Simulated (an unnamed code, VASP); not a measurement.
Cu: VASP beside the unnamed code

Contents of INCAR:

```
PREC     = Accurate       # precision mode
ENCUT    = 520            # plane-wave cutoff, eV
EDIFF    = 1E-6           # SCF threshold, eV
ISMEAR   = 0              # smearing method
SIGMA    = 0.15           # smearing width, eV
LREAL    = False          # projectors in reciprocal space
LASPH    = True           # aspherical terms in the spheres
NELM     = 80             # most SCF steps
ALGO     = Fast           # electronic algorithm
ISIF     = 2              # what is computed and relaxed
LWAVE    = False          # write WAVECAR
LCHARG   = False          # write CHGCAR
GGA      = PS             # functional
NBANDS   = 18             # bands
```

KPOINTS

```
Automatic mesh
0
Gamma
  30 30 14
```

The input POSCAR:

```
Cu
1.0
    2.5205910253      0.0000000000      0.0000000000
   -1.2602955127      2.1828958605      0.0191003388
    0.0000000000      0.0360195786      4.1165232668
Cu
2
Direct
    0.3333333333      0.6666666667      0.2500000000
    0.6666666667      0.3333333333      0.7500000000
```

Input for the unnamed code:

```yaml
crystal:
  lattice:
    - [2.5205910253, 0.0, 0.0]
    - [-1.2602955127, 2.1828958605, 0.0191003388]
    - [0.0, 0.0360195786, 4.1165232668]
  atoms:
    - { symbol: Cu, position: [0.3333333333, 0.6666666667, 0.25] }
    - { symbol: Cu, position: [0.6666666667, 0.3333333333, 0.75] }
basis:
  ecutwfc: 420
kpoints:
  mp_grid: { grid: [30, 30, 14] }
hamiltonian:
  xc: pbesol
scf:
  occupations: { method: gaussian, width: 0.15 }
output:
  forces: true
  stress: true
  eigenvalues: true
```

Change from the starting cell: strain +0.0175 x Voigt [0, 0, 0, 1, 0, 0], atoms carried along.

Alike in both runs: task single point; functional PBEsol; k mesh 30 × 30 × 14; occupations gaussian, width 0.15 eV; no spin polarisation.

```csv
,VASP,unnamed code
version,VASP 6.6.1,unnamed code
potentials or method,"VASP PAW PBE potentials, release 64 (Cu)","scalar-relativistic, plane waves, PAW"
plane-wave cutoff (eV),520,420
valence electrons in the cell,22,38
```

VASP gave:

```
gap on the k mesh at the Fermi level (eV)                     : none
pressure (GPa)                                                : 1.1
traceless stress, the component that is largest in VASP (GPa) : -0.93
```

Q: What did the unnamed code give for the same quantities?

A: gap on the k mesh at the Fermi level (eV): none; pressure (GPa): 0.0; traceless stress, the component that is largest in VASP (GPa): -0.93.

VASP's potentials were made for PBE, not for PBEsol. A gap of «none» marks a metal or a gap that the smearing closes. VASP's potentials hold 22 valence electrons a cell and the unnamed code's 38, so a difference there can come from the potentials and not from the codes.

Cost of the runs:

|  | VASP | unnamed code |
| --- | --- | --- |
| wall time | not given | 78 s |
| run on | 1 core | 1 thread |
| processor | Intel Xeon Platinum 8488C (Sapphire Rapids) | Arm Neoverse V1 |
| launch command | `mpirun -np 1 vasp_std > vasp.out` | `dft run input.yaml --threads 1 --pin off --max-ram 2560MiB --backend cpu --events-out ev --progress --plain --runs-dir out` |

Each run was timed once on a shared host, so it is rough. A time includes anything else that the run computed. The unnamed code was a development build.
